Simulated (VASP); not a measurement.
A run of VASP 6.6.1:

File INCAR:

```
ALGO = Normal
EDIFF = 1E-6
ENCUT = 500
GGA = PS
GGA_COMPAT = F
ISIF = 2
ISMEAR = 1
LASPH = T
LCHARG = F
LREAL = F
LWAVE = F
NBANDS = 14
NELM = 120
PREC = Accurate
SIGMA = 0.2
```

KPOINTS

```
k-points
0
Gamma
  16 16 16
```

POSCAR

```
Bi
1.0
   -2.0136645748      2.0136645748      2.0136645748
    2.0136645748     -2.0136645748      2.0136645748
    2.0136645748      2.0136645748     -2.0136645748
Bi
1
Direct
    0.0000000000      0.0000000000      0.0000000000
```

Potentials or basis: VASP PAW PBE potentials, release 64 (Bi_d).

The run is started by

```sh
$ cat potpaw_PBE.64/Bi_d/POTCAR > POTCAR
$ mpirun -np 1 vasp_std > vasp.out
```

Hardware: 1 thread of Intel Xeon 8481C (shared host).

Task: Estimate the wall time of this run.

Result: Run time: 41 s on 1 thread of Intel Xeon 8481C (shared host), peak memory 0.2 GiB. Counts: scf iterations 10, k points 145.
